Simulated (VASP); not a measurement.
Set up this calculation in VASP 6.6.1, as the native input.

| Property | Result |
| --- | --- |
| Task | single point |
| Functional | PBE |
| Potentials or basis | VASP PAW PBE potentials, release 64 (Cr_pv, O) |
| Cutoff | 600 eV |
| k mesh | 13 × 13 × 13 |
| Occupations | fermi-dirac, width 0.0612256 eV |
| Spin | no spin polarisation |
| Dipole correction | no |
| Further INCAR settings | ALGO = Normal; EDIFF = 1e-06; NBANDS = 22 |

The structure of Cr2O (antifluorite type) lies in POSCAR:

```
Cr2O
1.0
    0.0000000000      2.4616040689      2.4616040689
    2.4616040689      0.0000000000      2.4616040689
    2.4616040689      2.4616040689      0.0000000000
Cr O
2 1
Direct
    0.2500000000      0.2500000000      0.2500000000
    0.7500000000      0.7500000000      0.7500000000
    0.0000000000      0.0000000000      0.0000000000
```

These files were run (other wordings do the same):

INCAR

```
PREC = Accurate ; ENCUT = 600
EDIFF = 1E-6 ; ISMEAR = -1
SIGMA = 0.06122561905347299 ; LREAL = F
LASPH = T ; NELM = 120
ALGO = Normal ; ISIF = 2
LWAVE = F ; LCHARG = F
GGA = PE ; NBANDS = 22
GGA_COMPAT = F
```

KPOINTS

```
regular mesh
0
Gamma
  13 13 13
```

Potentials or basis: VASP PAW PBE potentials, release 64 (Cr_pv, O).

The run is started by

```console
$ cat potpaw_PBE.64/Cr_pv/POTCAR potpaw_PBE.64/O/POTCAR > POTCAR
$ mpirun -np 1 vasp_std > vasp.out
```

It gave:

| Quantity | Value |
| --- | --- |
| Pressure | 4.5 GPa |
| Band gap on the k mesh | zero (bands 15 and 16 overlap by 1.07 eV) |

Caveat: the cell stands under pressure; the run has no spin polarisation.

Run time: 41 s on 1 thread of AMD EPYC 9R45 96-Core Processor (Zen 5), with other jobs on the host, peak memory 0.17 GiB.
